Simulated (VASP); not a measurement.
# SiB5 (R-3m) in VASP: relaxation of cell and atoms with PBE

Aim: the relaxation of cell and atoms of SiB5 with PBE.

Everything below comes from runs of VASP 6.6.1. Logs are shortened: lines on timing, memory, paths and dates and some standing lists are left out, and cuts for length are marked.

## (1) The cell of the first run

Symmetry: R-3m, No. 166, trigonal system. Conventional cell: a = 3.831 Å, b = 3.831 Å, c = 12.597 Å, α = 90.00°, β = 90.00°, γ = 120.00°. Within 2.6 Å of Si (site symmetry -3m) lie 12 B at 1.92 to 2.54 Å. B (site symmetry 2/m) has 6 B at 1.67 to 1.92 Å and 2 Si at 1.92 Å within 2.2 Å. Within 2.2 Å of B (site symmetry 3m) lie 3 B at 1.67 Å.

The cell was generated, and may not be a known phase.

## (2) Relaxation of cell and atoms, PBE

INCAR reads:

```
PREC = Accurate
ENCUT = 500
EDIFF = 1E-7
ISMEAR = 0
SIGMA = 0.2
LREAL = False
LASPH = True
NELM = 120
ALGO = Normal
ISIF = 3
LWAVE = False
LCHARG = False
GGA = PE
IBRION = 2
NSW = 36
EDIFFG = -0.08
GGA_COMPAT = False
NELMIN = 4
```

KPOINTS reads:

```
regular mesh
0
Gamma
  5 5 5
```

POSCAR reads:

```
SiB5
1.0
    1.9157268400      1.1060454000      4.1989170100
   -1.9157268400      1.1060454000      4.1989170100
    0.0000000000     -2.2120908100      4.1989170100
Si B
1 5
Direct
    0.5000000000      0.5000000000      0.5000000000
    0.0000000000      0.0000000000      0.5000000000
    0.5000000000      0.0000000000      0.0000000000
    0.0000000000      0.5000000000      0.0000000000
    0.2662175900      0.2662175900      0.2662175900
    0.7337824100      0.7337824100      0.7337824100
```

Potentials or basis: VASP PAW PBE potentials, release 64 (Si, B).

Run with:

```sh
$ cat potpaw_PBE.64/Si/POTCAR potpaw_PBE.64/B/POTCAR > POTCAR
$ mpirun -np 1 vasp_std > vasp.out
```

OUTCAR:

```text
PREC = Accurate
   ENCUT = 500
   EDIFF = 1E-7
   ISMEAR = 0
   LREAL = False
   LASPH = True
   NELM = 120
   ISIF = 3
   GGA = PE
   IBRION = 2
   NSW = 36
   EDIFFG = -0.08
   NELMIN = 4

 ion  position               nearest neighbor table
   1  0.500  0.500  0.500-   3 1.92   4 1.92   3 1.92   4 1.92   2 1.92   2 1.92   5 2.54   6 2.54
                             6 2.54   5 2.54   5 2.54   6 2.54
   2  0.000  0.000  0.500-   5 1.67   6 1.67   3 1.92   4 1.92   4 1.92   3 1.92   1 1.92   1 1.92

   3  0.500  0.000  0.000-   5 1.67   6 1.67   1 1.92   2 1.92   1 1.92   2 1.92   4 1.92   4 1.92

   4  0.000  0.500  0.000-   5 1.67   6 1.67   1 1.92   2 1.92   2 1.92   1 1.92   3 1.92   3 1.92

   5  0.266  0.266  0.266-   2 1.67   3 1.67   4 1.67   1 2.54   1 2.54   1 2.54
   6  0.734  0.734  0.734-   2 1.67   3 1.67   4 1.67   1 2.54   1 2.54   1 2.54

  LATTYP: Found a trigonal (rhomboedric) cell.
 ALAT       =     4.7459719562
 COS(alpha) =     0.6741281635

  Lattice vectors:

 A1 = (   1.9157268400,   1.1060454000,   4.1989170100)
 A2 = (  -1.9157268400,   1.1060454000,   4.1989170100)
 A3 = (   0.0000000000,  -2.2120908100,   4.1989170100)

Analysis of symmetry for initial positions (statically):
=====================================================================
 Subroutine PRICEL returns:
 Original cell was already a primitive cell.

 Routine SETGRP: Setting up the symmetry group for a
 trigonal (rhombohedral) supercell.

 Subroutine GETGRP returns: Found 12 space group operations
 (whereof 12 operations were pure point group operations)
 out of a pool of 12 trial point group operations.

The static configuration has the point symmetry D_3d.

Analysis of symmetry for dynamics (positions and initial velocities):
=====================================================================
 Subroutine PRICEL returns:
 Original cell was already a primitive cell.

 Routine SETGRP: Setting up the symmetry group for a
 trigonal (rhombohedral) supercell.

 Subroutine GETGRP returns: Found 12 space group operations
 (whereof 12 operations were pure point group operations)
 out of a pool of 12 trial point group operations.

The dynamic configuration has the point symmetry D_3d.

 Subroutine INISYM returns: Found 12 space group operations
 (whereof 12 operations are pure point group operations),
 and found     1 'primitive' translations

----------------------------------------------------------------------------------------

                                     Primitive cell

  volume of cell :      53.3820

  direct lattice vectors                    reciprocal lattice vectors
     1.915726840  1.106045400  4.198917010     0.260997544  0.150687003  0.079385549
    -1.915726840  1.106045400  4.198917010    -0.260997544  0.150687003  0.079385549
     0.000000000 -2.212090810  4.198917010     0.000000000 -0.301374005  0.079385549

  length of vectors
     4.745971956  4.745971956  4.745971956     0.311654225  0.311654225  0.311654226

  position of ions in fractional coordinates (direct lattice)
     0.500000000  0.500000000  0.500000000
     0.000000000  0.000000000  0.500000000
     0.500000000  0.000000000  0.000000000
     0.000000000  0.500000000  0.000000000
     0.266217590  0.266217590  0.266217590
     0.733782410  0.733782410  0.733782410

  ion indices of the primitive-cell ions
   primitive index   ion index
                 1           1
                 2           2
                 3           3
                 4           4
                 5           5
                 6           6

----------------------------------------------------------------------------------------

 KPOINTS: regular mesh

Automatic generation of k-mesh.
 Grid dimensions read from file:
 generate k-points for:    5    5    5

 Generating k-lattice:

  Cartesian coordinates                     Fractional coordinates (reciprocal lattice)
     0.052199509  0.030137401  0.015877110     0.200000000  0.000000000  0.000000000
    -0.052199509  0.030137401  0.015877110     0.000000000  0.200000000  0.000000000
     0.000000000 -0.060274801  0.015877110     0.000000000  0.000000000  0.200000000

  Length of vectors
     0.062330845  0.062330845  0.062330845

  Shift w.r.t. Gamma in fractional coordinates (k-lattice)
     0.000000000  0.000000000  0.000000000

 Subroutine IBZKPT returns following result:
 ===========================================

 Found     19 irreducible k-points:

 Following reciprocal coordinates:
            Coordinates               Weight
  0.000000  0.000000  0.000000      1.000000
  0.200000 -0.000000 -0.000000      6.000000
  0.400000 -0.000000  0.000000      6.000000
  0.200000  0.200000 -0.000000      6.000000
  0.400000  0.200000  0.000000     12.000000
 -0.400000  0.200000  0.000000     12.000000
[... 11 lines left out ...]
  0.400000  0.400000  0.400000      2.000000
 -0.400000  0.400000  0.400000      6.000000
   k-points           NKPTS =     19   k-points in BZ     NKDIM =     19   number of bands    NBANDS=     13
   number of dos      NEDOS =    301   number of ions     NIONS =      6
   total plane-waves  NPLWV =  46656
   dimension x,y,z NGX =    36 NGY =   36 NGZ =   36
   dimension x,y,z NGXF=    72 NGYF=   72 NGZF=   72
   ions per type =               1   5
   NGX,Y,Z   is equivalent  to a cutoff of  12.61, 12.61, 12.61 a.u.
   NGXF,Y,Z  is equivalent  to a cutoff of  25.22, 25.22, 25.22 a.u.
 SYSTEM =  unknown system
   PREC   = accura    normal or accurate (medium, high low for compatibility)
   ISTART =      0    job   : 0-new  1-cont  2-samecut
   ICHARG =      2    charge: 1-file 2-atom 10-const
   ISPIN  =      1    spin polarized calculation?
   LNONCOLLINEAR =      F non collinear calculations
   LSORBIT =      F    spin-orbit coupling
   LASPH  =      T    aspherical Exc in radial PAW
   ENCUT  =  500.0 eV  36.75 Ry    6.06 a.u.   8.65  8.65  8.65*2*pi/ulx,y,z
   NELM   =    120;   NELMIN=  4; NELMDL= -5     # of ELM steps
   EDIFF  = 0.1E-06   stopping-criterion for ELM
   LREAL  =      F    real-space projection
   EDIFFG = -.8E-01   stopping-criterion for IOM
   NSW    =     36    number of steps for IOM
   IBRION =      2    ionic relax: 0-MD 1-quasi-New 2-CG
   NFREE  =      1    steps in history (QN), initial steepest desc. (CG)
   ISIF   =      3    stress and relaxation
   ISYM   =      2    0-nonsym 1-usesym 2-fastsym
   POTIM  = 0.5000    time-step for ionic-motion
   TEBEG  =    0.0;   TEEND  =   0.0 temperature during run
   PSTRESS=    0.0 pullay stress
   NELECT =      19.0000    total number of electrons
   NUPDOWN=      -1.0000    fix difference up-down
   EMIN   =  10.00;   EMAX   =-10.00  energy-range for DOS
   EFERMI =   0.00;   METHOD = LEGACY
   ISMEAR =     0;   SIGMA  =   0.20  broadening in eV -4-tet -1-fermi 0-gaus
   EFERMI_NEDOS =   21; number of points for ismear=-14 and -15
   IALGO  =     38    algorithm
   IMIX   =      4    mixing-type and parameters
     AMIX     =   0.40;   BMIX     =  1.00
     AMIX_MAG =   1.60;   BMIX_MAG =  1.00
  volume/ion in A,a.u.               =       8.90        60.04
  Fermi-wavevector in a.u.,A,eV,Ry     =   1.160186  2.192434 18.313875  1.346032
  Thomas-Fermi vector in A             =   2.296771
   LORBIT       =      0    0 simple, 1 ext, 2 COOP (PROOUT), +10 PAW based schemes
   GGA     = PE    functional components
   LHFCALC =     F    Hartree Fock is set to
   AEXX    =    0.0000 exact exchange contribution
   IVDW    =     0    specifies the selected vdW correction
   LEPSILON=     F    determine dielectric tensor
   LRPA    =     F    only Hartree local field effects (RPA)
 conjugate gradient relaxation of ions
 non-spin polarized calculation
 Gauss-broadening in eV      SIGMA  =   0.20
  energy-cutoff  :      500.00
  volume of cell :       53.38
 maximum number of plane-waves:      1371
   NGX = 17   NGY = 17   NGZ = 17

--------------------------------------- Ionic step        1  -------------------------------------------

 number of electron      19.0000000 magnetization

 Free energy of the ion-electron system (eV)
  ---------------------------------------------------
  ext. energy  EPLUGINS =         0.00000000
  ---------------------------------------------------
  free energy    TOTEN  =       -29.53975676 eV

  energy without entropy =      -29.49870072  energy(sigma->0) =      -29.51922874

------------------------ aborting loop because EDIFF is reached ----------------------------------------

  FORCE on cell =-STRESS in cart. coord.  units (eV):
  Direction    XX          YY          ZZ          XY          YZ          ZX
  --------------------------------------------------------------------------------------
  -------------------------------------------------------------------------------------
  Total       13.3046550     13.3046549      1.5731612      0.0000000     -0.0000000      0.0000000
  in kB      399.3182119    399.3182094     47.2159489      0.0000000     -0.0000000      0.0000000
  external PRESSURE =     281.9507901 kB  Pullay stress =       0.0000000 kB
[... 101 lines left out ...]
  FREE ENERGIE OF THE ION-ELECTRON SYSTEM (eV)
  ---------------------------------------------------
  free  energy   TOTEN  =       -30.4969962920 eV

  energy  without entropy=      -30.4547306305  energy(sigma->0) =      -30.47586346

[... ionic steps 4 to 24 ...]

--------------------------------------- Ionic step       25  -------------------------------------------

 number of electron      19.0000000 magnetization

------------------------ aborting loop because EDIFF is reached ----------------------------------------

  FORCE on cell =-STRESS in cart. coord.  units (eV):
  Direction    XX          YY          ZZ          XY          YZ          ZX
  --------------------------------------------------------------------------------------
  -------------------------------------------------------------------------------------
  Total       -1.2988969     -1.2988969     -0.5767603      0.0000000      0.0000000      0.0000000
  in kB      -34.5261359    -34.5261356    -15.3309366      0.0000000      0.0000000      0.0000000
  external PRESSURE =     -28.1277360 kB  Pullay stress =       0.0000000 kB
[... 65 lines left out ...]
  energy  without entropy=      -33.3135490098  energy(sigma->0) =      -33.32920945

--------------------------------------- Ionic step       27  -------------------------------------------

 number of electron      19.0000000 magnetization

 Free energy of the ion-electron system (eV)
  ---------------------------------------------------
  ext. energy  EPLUGINS =         0.00000000
  ---------------------------------------------------
  free energy    TOTEN  =       -33.35043485 eV

  energy without entropy =      -33.32054192  energy(sigma->0) =      -33.33548838

 E-fermi :   5.7824     XC(G=0): -10.8721

 val. band max:        5.7607612897   @ k =   0.4000   0.2000   0.0000
 cond. band min:       5.9309794218   @ k =  -0.4000   0.2000   0.0000
 fundamental gap:      0.1702181321
 Fermi energy:         5.7823738308

 k-point     1 :       0.0000    0.0000    0.0000
  band No.  band energies     occupation
      1      -8.2779      2.00000
      2      -2.7865      2.00000
      3       0.1566      2.00000
      4       0.1566      2.00000
      5       0.5739      2.00000
      6       0.9860      2.00000
      7       0.9860      2.00000
      8       2.9640      2.00000
      9       3.7230      2.00000
     10       3.7230      2.00000
     11       6.4152      0.00001
     12       7.5798      0.00000
     13       9.8220      0.00000
[... 319 lines left out ...]
  FREE ENERGIE OF THE ION-ELECTRON SYSTEM (eV)
  ---------------------------------------------------
  free  energy   TOTEN  =       -33.3504348478 eV

  energy  without entropy=      -33.3205419168  energy(sigma->0) =      -33.33548838

 reached required accuracy - stopping structural energy minimisation
```

It took 4.1 min on 1 thread of Intel Xeon 8481C, shared host; peak memory 0.21 GiB.

Results:

| Quantity | Value |
| --- | --- |
| Free energy | -33.3504 eV |
| Relaxed volume | 9.83 Å³/atom |
| Relaxed cell | a = 4.040 Å, b = 4.040 Å, c = 4.040 Å, α = 73.34°, β = 73.34°, γ = 73.34° |
| Space group after relaxing (to 0.1 Å) | R-3m (No. 166) |
| Energy gained by relaxing | 635.1 meV/atom |
| Ionic steps | 27 |
| Pressure after relaxing | 0.0 GPa |
| Band gap on the k mesh | zero (an odd number of electrons rules out a gap without spin polarisation) |

Forces on the atoms (eV/Å):
```
Si   0.000  0.000  0.000
B    0.000  0.000  0.000
B    0.000  0.000  0.000
B    0.000  0.000  0.000
B    0.000  0.000  0.003
B    0.000  0.000 -0.003
```

The path:
| step | energy change (eV) | largest force (eV/Å) | pressure (GPa) | volume (Å³) |
| --- | --- | --- | --- | --- |
| 1 | 0.0000 | 2.4506 | 28.20 | 53.38 |
| 2 | -0.6567 | 1.3595 | -15.62 | 66.24 |
| 3 | -0.9572 | 0.2143 | -3.96 | 60.97 |
| 4 | -1.1771 | 0.0162 | -2.66 | 59.87 |
| 5 | -2.0710 | 0.9079 | 6.23 | 56.02 |
| 6 | -1.5929 | 1.0088 | 60.14 | 45.70 |
| 7 | -2.9024 | 1.7353 | 16.07 | 52.68 |
| 8 | -3.0007 | 1.6322 | 31.79 | 49.38 |
| 9 | -3.0895 | 1.8314 | 26.65 | 50.31 |
| 10 | -3.1336 | 1.6443 | 26.55 | 50.32 |
| 11 | -3.2064 | 0.9984 | 26.69 | 50.35 |
| 12 | -3.2085 | 0.6954 | 26.94 | 50.35 |
| 13 | -3.2733 | 0.5918 | 25.00 | 50.74 |
| 14 | -3.4402 | 0.2894 | 19.47 | 51.91 |
| 15 | -3.6575 | 0.2741 | 9.71 | 54.32 |
| 16 | -3.6830 | 1.2430 | -5.43 | 59.36 |
| 17 | -3.7333 | 0.8513 | 0.49 | 57.14 |
| 18 | -3.7335 | 0.8247 | 0.90 | 56.99 |
| 19 | -3.7436 | 0.7120 | 0.82 | 57.13 |
| 20 | -3.7663 | 0.3868 | 0.64 | 57.52 |
| 21 | -3.7793 | 0.2072 | 0.50 | 58.31 |
| 22 | -3.7799 | 0.1115 | 0.50 | 58.18 |
| 23 | -3.7875 | 0.0717 | 0.15 | 58.39 |
| 24 | -3.8014 | 0.0459 | -0.87 | 59.03 |
| 25 | -3.7977 | 0.2872 | -2.81 | 60.28 |
| 26 | -3.8051 | 0.1296 | -1.56 | 59.46 |
| 27 | -3.8107 | 0.0027 | 0.00 | 59.00 |

Final structure:
```
CELL_PARAMETERS angstrom
2.41261 1.39292 2.92586
-2.41261 1.39292 2.92586
0.00000 -2.78585 2.92586
ATOMIC_POSITIONS crystal
Si 0.50000 0.50000 0.50000
B 0.00000 0.00000 0.50000
B 0.50000 0.00000 0.00000
B 0.00000 0.50000 0.00000
B 0.26590 0.26590 0.26590
B 0.73410 0.73410 0.73410
```

Caveat: the k points lie up to 0.33 Å⁻¹ apart in the final cell, too coarse for converged energies and pressures of a metal; an odd number of electrons without spin polarisation forces a metal; a magnetic or distorted state may lie lower.

The gap in the log of VASP goes by the Fermi energy; the results here count the filled bands.